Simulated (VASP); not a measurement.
# Ca2Si3N3 (R32) in VASP: a series of runs, part 2 of 2

VASP 6.6.1.

### 3 Single point, PBE

Contents of INCAR:

```
ALGO = Fast
EDIFF = 1E-7
ENCUT = 520
GGA = PE
ISIF = 2
ISMEAR = 0
LASPH = True
LCHARG = True
LELF = True
LREAL = False
LVHAR = True
LWAVE = False
NBANDS = 34
NELM = 100
PREC = Accurate
SIGMA = 0.2
```

Contents of KPOINTS:

```
k-points
0
Gamma
  6 6 6
```

Contents of POSCAR:

```
Ca2Si3N3
1.0
    3.5096181884      2.0262790059      2.8149272176
   -3.5096181884      2.0262790059      2.8149272176
    0.0000000000     -4.0525580117      2.8149272176
Ca Si N
2 3 3
Direct
    0.8198506767      0.8198506767      0.8198506767
    0.1801493233      0.1801493233      0.1801493233
    0.3067399242      0.5000000000      0.6932600758
    0.6932600758      0.3067399242      0.5000000000
    0.5000000000      0.6932600758      0.3067399242
    0.6925986700      1.0000000000      0.3074013300
    0.3074013300      0.6925986700      1.0000000000
    1.0000000000      0.3074013300      0.6925986700
```

Potentials or basis: VASP PAW PBE potentials, release 64 (Ca_sv, Si, N).

Command:

```
$ cat potpaw_PBE.64/Ca_sv/POTCAR potpaw_PBE.64/Si/POTCAR potpaw_PBE.64/N/POTCAR > POTCAR
$ mpirun -np 1 vasp_std > vasp.out
```

OUTCAR:

```text
EDIFF = 1E-7
   ENCUT = 520
   GGA = PE
   ISIF = 2
   ISMEAR = 0
   LASPH = True
   LREAL = False
   NELM = 100
   PREC = Accurate

 ion  position               nearest neighbor table
   1  0.820  0.820  0.820-   3 2.96   4 2.96   5 2.96   5 3.02   4 3.02   3 3.02   2 3.04
   2  0.180  0.180  0.180-   5 2.96   4 2.96   3 2.96   3 3.02   4 3.02   5 3.02   1 3.04
   3  0.307  0.500  0.693-   7 1.78   8 1.78   4 2.35   5 2.35   1 2.96   2 2.96   2 3.02   1 3.02

   4  0.693  0.307  0.500-   6 1.78   8 1.78   3 2.35   5 2.35   1 2.96   2 2.96   1 3.02   2 3.02
[... 1108 lines left out ...]
  Total        0.0338347      0.0338347      0.0649231      0.0000000      0.0000000      0.0000000
  in kB        0.4513309      0.4513309      0.8660282      0.0000000      0.0000000      0.0000000
  external PRESSURE =       0.5895633 kB  Pullay stress =       0.0000000 kB

 VOLUME and BASIS-vectors are now :
 -----------------------------------------------------------------------------
  energy-cutoff  :      520.00
  volume of cell :      120.11
      direct lattice vectors                 reciprocal lattice vectors
     3.509618188  2.026279006  2.814927218     0.142465640  0.082252575  0.118416324
    -3.509618188  2.026279006  2.814927218    -0.142465640  0.082252575  0.118416324
     0.000000000 -4.052558012  2.814927218     0.000000000 -0.164505151  0.118416324

 POSITION                                       TOTAL-FORCE (eV/Angst)
 -----------------------------------------------------------------------------------
      0.00000      0.00000      6.92346         0.000000      0.000000      0.004410
      0.00000      0.00000      1.52132         0.000000     -0.000000     -0.004410
     -0.67827     -1.17480      4.22239         0.001479      0.002562      0.000000
      1.35654      0.00000      4.22239        -0.002959     -0.000000      0.000000
     -0.67827      1.17480      4.22239         0.001479     -0.002562      0.000000
      2.43076      0.15764      2.81493        -0.011256     -0.019496      0.000000
     -1.35190      2.02628      2.81493         0.022512     -0.000000      0.000000
     -1.07886     -2.18392      2.81493        -0.011256      0.019496      0.000000
 -----------------------------------------------------------------------------------
    total drift:                                0.000000     -0.000000      0.000000

  FREE ENERGIE OF THE ION-ELECTRON SYSTEM (eV)
  ---------------------------------------------------
  free  energy   TOTEN  =       -49.7138485057 eV

  energy  without entropy=      -49.6594588477  energy(sigma->0) =      -49.68665368
```

OSZICAR:

```text
N       E                     dE             d eps       ncg     rms          rms(c)
DAV:   1     0.370096774738E+03    0.37010E+03   -0.22196E+04  2176   0.129E+03
DAV:   2    -0.243326964802E+02   -0.39443E+03   -0.37828E+03  2646   0.350E+02
DAV:   3    -0.547101975064E+02   -0.30378E+02   -0.29894E+02  3366   0.885E+01
[... 14 lines left out ...]
RMM:  18    -0.497138462052E+02   -0.41313E-05   -0.33493E-05  4047   0.163E-02    0.163E-02
RMM:  19    -0.497138477237E+02   -0.15185E-05   -0.11546E-05  3947   0.103E-02    0.141E-02
RMM:  20    -0.497138484012E+02   -0.67753E-06   -0.52761E-06  3661   0.682E-03    0.153E-02
RMM:  21    -0.497138486451E+02   -0.24389E-06   -0.19974E-06  3204   0.454E-03    0.157E-02
RMM:  22    -0.497138485057E+02    0.13945E-06   -0.14026E-06  3533   0.454E-03    0.134E-02
RMM:  23    -0.497138485057E+02   -0.45929E-10   -0.30089E-07  2484   0.270E-03
   1 F= -.49713849E+02 E0= -.49686654E+02  d E =-.543897E-01
```

Run time: 2.7 min. Hardware: 1 thread of Oxide Virtual Turin-like, shared host; peak memory 0.28 GiB.

What came out:

* Free energy: -49.7138 eV
* Pressure: 0.1 GPa
* Largest force: 0.023 eV/Å
* Band gap on the k mesh: zero (an odd number of electrons rules out a gap without spin polarisation)

Forces in eV/Å, atoms in the order of the input:
```
Ca   0.000  0.000  0.004
Ca   0.000  0.000 -0.004
Si   0.001  0.003  0.000
Si  -0.003  0.000  0.000
Si   0.001 -0.003  0.000
N   -0.011 -0.019  0.000
N    0.023  0.000  0.000
N   -0.011  0.019  0.000
```

Levels at points of the mesh, in eV from the Fermi level:
```csv
k point,band 21,band 22,band 23,band 24,band 25,band 26,band 27,band 28
"(0.00, 0.00, 0.00)",-2.52,-2.52,-2.47,-0.01,0.25,2.28,2.51,2.51
"(0.50, 0.00, 0.00)",-3.41,-2.46,-1.67,-0.35,0.85,2.15,2.40,2.75
"(0.50, 0.50, 0.00)",-2.90,-1.73,-1.42,-0.05,0.88,1.83,1.95,2.45
"(0.50, 0.50, 0.50)",-3.31,-1.06,-1.06,-0.54,1.36,1.36,2.15,2.30
```

Caveat: an odd number of electrons without spin polarisation forces a metal; a magnetic or distorted state may lie lower.

### 4 Single point, PBE (16.52 Å³/atom)

This run uses another cell than the first one, of 16.52 Å³/atom.

Contents of INCAR:

```
SYSTEM = Ca2Si3N3
  ALGO = Fast
  EDIFF = 1E-6
  ENCUT = 520
  GGA = PE
  ISIF = 2
  ISMEAR = 0
  LASPH = .True.
  LCHARG = .False.
  LREAL = .False.
  LWAVE = .False.
  NBANDS = 34
  NELM = 80
  PREC = Accurate
  SIGMA = 0.1
```

Contents of KPOINTS:

```
k-points
0
Gamma
  6 6 6
  0 0 0
```

Contents of POSCAR:

```
Ca2Si3N3
1.0
    3.6447927052      2.1043220495      2.8710048972
   -3.6447927052      2.1043220495      2.8710048972
    0.0000000000     -4.2086440989      2.8710048973
Ca Si N
2 3 3
Direct
    0.8149983727      0.8149983727      0.8149983727
    0.1850016273      0.1850016273      0.1850016273
    0.3076527278      0.5000000000      0.6923472722
    0.6923472722      0.3076527278      0.5000000000
    0.5000000000      0.6923472722      0.3076527278
    0.6795274939      0.0000000000      0.3204725061
    0.3204725061      0.6795274939      0.0000000000
    0.0000000000      0.3204725061      0.6795274939
```

Command:

```
$ cat potpaw_PBE.64/Ca_sv/POTCAR potpaw_PBE.64/Si/POTCAR potpaw_PBE.64/N/POTCAR > POTCAR
$ mpirun -np 1 vasp_std > vasp.out
```

Run time: 3.1 min. Hardware: 1 thread of Oxide Virtual Turin-like, shared host; peak memory 0.27 GiB.

It converged, with:

```yaml
Free_energy: -49.4330 eV
Pressure: -6.4 GPa
Largest_force: 0.010 eV/Å
Band_gap_on_the_k_mesh: zero (an odd number of electrons rules out a gap without spin polarisation)
```

Forces in eV/Å, atoms in the order of the input:
```
Ca   0.000  0.000  0.001
Ca   0.000  0.000 -0.001
Si   0.005  0.009  0.000
Si  -0.010  0.000  0.000
Si   0.005 -0.009  0.000
N   -0.003 -0.005  0.000
N    0.005  0.000  0.000
N   -0.003  0.005  0.000
```

Levels at points of the mesh, in eV from the Fermi level:
```csv
k point,band 20,band 21,band 22,band 23,band 24,band 25,band 26,band 27,band 28,band 29
"(0.00, 0.00, 0.00)",-3.60,-2.51,-2.29,-2.29,-0.04,0.39,1.93,2.35,2.35,2.91
"(0.50, 0.00, 0.00)",-3.68,-3.30,-2.22,-1.56,-0.27,0.74,2.06,2.26,2.55,2.78
"(0.50, 0.50, 0.00)",-3.55,-2.90,-1.69,-1.41,-0.06,0.91,1.62,1.96,2.27,2.32
"(0.50, 0.50, 0.50)",-3.10,-3.10,-1.04,-1.04,-0.55,1.15,1.15,2.06,2.15,2.15
```

Caveat: the cell stands under tension; an odd number of electrons without spin polarisation forces a metal; a magnetic or distorted state may lie lower.

### 5 The runs side by side

```tsv
cell	smearing	further INCAR settings	gap on the mesh (eV)	pressure (GPa)	largest force (eV/Å)
a = 4.934 Å, angles 90.7°, 8 atoms, atomic positions A	gaussian 0.1 eV	ALGO = Fast; EDIFF = 1e-06; NBANDS = 34	none	0.0	0.02
a = 4.934 Å, angles 90.7°, 8 atoms, atomic positions A	gaussian 0.2 eV	ALGO = Fast; EDIFF = 1e-07; NBANDS = 34	none	0.1	0.02
a = 5.095 Å, angles 91.4°, 8 atoms, atomic positions B	gaussian 0.1 eV	ALGO = Fast; EDIFF = 1e-06; NBANDS = 34	none	-6.4	0.01
```

Alike in all rows: task single point; level PBE; potentials or basis VASP PAW PBE potentials, release 64 (Ca_sv, Si, N); no spin polarisation; k mesh 6 × 6 × 6; cutoff (eV) 520.

Caveats: an odd number of electrons without spin polarisation forces a metal; a magnetic or distorted state may lie lower; the cell stands under tension (at least some runs).

Absolute energies hang on the potentials; compare differences alone.
